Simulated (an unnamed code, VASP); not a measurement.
BaTiO3: VASP beside the unnamed code

POSCAR

```
BaTiO3
1.0
    2.8278836400      1.6326793800      2.3177256300
   -2.8278836400      1.6326793800      2.3177256300
    0.0000000000     -3.2653587600      2.3177256300
Ba Ti O
1 1 3
Direct
    0.0000000000      0.0000000000      0.0000000000
    0.5130000000      0.5130000000      0.5130000000
    0.4908000000      0.4908000000      0.9811000000
    0.4908000000      0.9811000000      0.4908000000
    0.9811000000      0.4908000000      0.4908000000
```

INCAR.step1

```
SYSTEM = BaTiO3
PREC = Accurate
ENCUT = 660
ISMEAR = -1
SIGMA = 0.02
LREAL = .FALSE.
LASPH = .TRUE.
NELM = 200
ISPIN = 2
MAGMOM = 0 1 0 0 0
LMAXMIX = 4
LDAU = .TRUE.
LDAUTYPE = 2
LDAUL = -1 2 -1
LDAUU = 0 3 0
LDAUJ = 0 0 0
NBANDS = 32
GGA = PE
ALGO = Normal
EDIFF = 1E-5
LWAVE = .TRUE.
LCHARG = .FALSE.
GGA_COMPAT = .FALSE.
```

INCAR.step2

```
SYSTEM = BaTiO3
PREC = Accurate
ENCUT = 660
EDIFF = 1E-6
ISMEAR = -1
SIGMA = 0.02
LREAL = .FALSE.
LASPH = .TRUE.
NELM = 200
ALGO = Normal
ISIF = 2
LWAVE = .FALSE.
LCHARG = .FALSE.
ISPIN = 2
MAGMOM = 0 1 0 0 0
LORBIT = 11
LMAXMIX = 4
LDAU = .TRUE.
LDAUTYPE = 2
LDAUL = -1 2 -1
LDAUU = 0 3 0
LDAUJ = 0 0 0
LDAUPRINT = 1
METAGGA = R2SCAN
LMIXTAU = .TRUE.
NBANDS = 32
ISTART = 1
GGA_COMPAT = .FALSE.
```

KPOINTS

```
regular mesh
0
G
  5 5 5
  0 0 0
```

Input for the unnamed code:

```yaml
crystal:
  lattice:
    - [2.82788364, 1.63267938, 2.31772563]
    - [-2.82788364, 1.63267938, 2.31772563]
    - [0.0, -3.26535876, 2.31772563]
  atoms:
    - { symbol: Ba, position: [0.0, 0.0, 0.0] }
    - { symbol: Ti, position: [0.513, 0.513, 0.513], spin: 1.0 }
    - { symbol: O, position: [0.4908, 0.4908, 0.9811] }
    - { symbol: O, position: [0.4908, 0.9811, 0.4908] }
    - { symbol: O, position: [0.9811, 0.4908, 0.4908] }
magnetization:
  spin_polarized: true
hamiltonian:
  xc: r2scan
  pseudopotentials: { kind: paw }
  hubbard: { sites: [{ species: Ti, l: d, u_eff: 3.0 }] }
basis:
  ecutwfc: 500
kpoints:
  mp_grid: { grid: [5, 5, 5] }
scf:
  occupations: { method: fermi_dirac, width: 0.02 }
  lower_state_search: "off"
output:
  forces: true
  stress: true
  write_density: true
  write_potential: true
  elf: true
  volumetric_format: npy
```

Alike in both runs: task single point; functional r2SCAN; k mesh 5 × 5 × 5; occupations fermi-dirac, width 0.02 eV; collinear spin; Hubbard terms Ti d U = 3.0 eV.

```csv
,VASP,unnamed code
version,VASP 6.6.1,unnamed code
potentials or method,"VASP PAW PBE potentials, release 64 (Ba_sv, Ti_sv, O)","PAW, plane waves, scalar-relativistic"
plane-wave cutoff (eV),660,500
valence electrons in the cell,40,40
```

The unnamed code gave:

```
gap on the k mesh at the Fermi level (eV)                     : 3.20
pressure (GPa)                                                : 2.8
traceless stress, the component that is largest in VASP (GPa) : -0.13
rms of the force components (eV/Å)                            : 0.128
net moment per atom (μB)                                      : 0.00
```

Q: Estimate VASP's values.

A: gap on the k mesh at the Fermi level (eV): 3.20; pressure (GPa): 6.2; traceless stress, the component that is largest in VASP (GPa): -0.43; rms of the force components (eV/Å): 0.355; net moment per atom (μB): 0.00.

VASP's potentials were made for PBE, not for r2SCAN. The programs project onto different local orbitals, so the same U acts differently, and such runs can settle in different states. Atom by atom the forces differ by 0.230 eV/Å (rms over components). The unnamed code's warnings: seeded moment not kept, stability check not made.

Neither program's run includes spin-orbit coupling.

Cost of the runs:

|  | VASP | unnamed code |
| --- | --- | --- |
| wall time | not given | 28 s |
| run on | 1 core | 2 threads |
| processor | virtual AMD Turin | Arm Neoverse V1 |
| launch command | `mpirun -np 1 vasp_std > vasp.out` | `dft run input.yaml --threads 2 --pin off --max-ram 5120MiB --backend cpu --events-out ev --progress --plain --runs-dir out` |

Each run was timed once on a host shared with other jobs, which can slow it. A time includes anything else that the run computed. The unnamed code was a development build. These times show the scale of the cost.
